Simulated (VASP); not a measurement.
Wanted: the native input for a VASP 6.6.1 run.

```
Task                   : single point
Functional             : PBE
Potentials or basis    : VASP PAW PBE potentials, release 64 (Pb_d)
Cutoff                 : 500 eV
k mesh                 : 24 × 24 × 24
Occupations            : gaussian, width 0.1 eV
Spin                   : no spin polarisation
Dipole correction      : no
Further INCAR settings : ALGO = Normal; EDIFF = 1e-06; NBANDS = 13
```

The structure of Pb lies in POSCAR:

```
Pb
1.0
    0.0000000000      2.4750200000      2.4750200000
    2.4750200000      0.0000000000      2.4750200000
    2.4750200000      2.4750200000      0.0000000000
Pb
1
Direct
    0.0000000000      0.0000000000      0.0000000000
```

The input as run:

INCAR

```
SYSTEM = Pb
PREC = Accurate ; ENCUT = 500
EDIFF = 1E-6 ; ISMEAR = 0
SIGMA = 0.1 ; LREAL = .FALSE.
LASPH = .TRUE. ; NELM = 120
ALGO = Normal ; ISIF = 2
LWAVE = .FALSE. ; LCHARG = .FALSE.
GGA = PE ; NBANDS = 13
GGA_COMPAT = .FALSE.
```

KPOINTS

```
Automatic mesh
0
G
  24 24 24
  0 0 0
```

Potentials or basis: VASP PAW PBE potentials, release 64 (Pb_d).

The run is started by

```bash
$ cat potpaw_PBE.64/Pb_d/POTCAR > POTCAR
$ mpirun -np 1 vasp_std > vasp.out
```

It gave:

- Pressure: 2.4 GPa
- Band gap on the k mesh: zero (bands 7 and 8 overlap by 9.01 eV)

Caveat: spin-orbit coupling is left out, which moves the levels of the heavy elements.

Wall time 3.2 min on 1 thread of Intel Xeon 8481C, with other jobs on the host, peak memory 0.27 GiB.
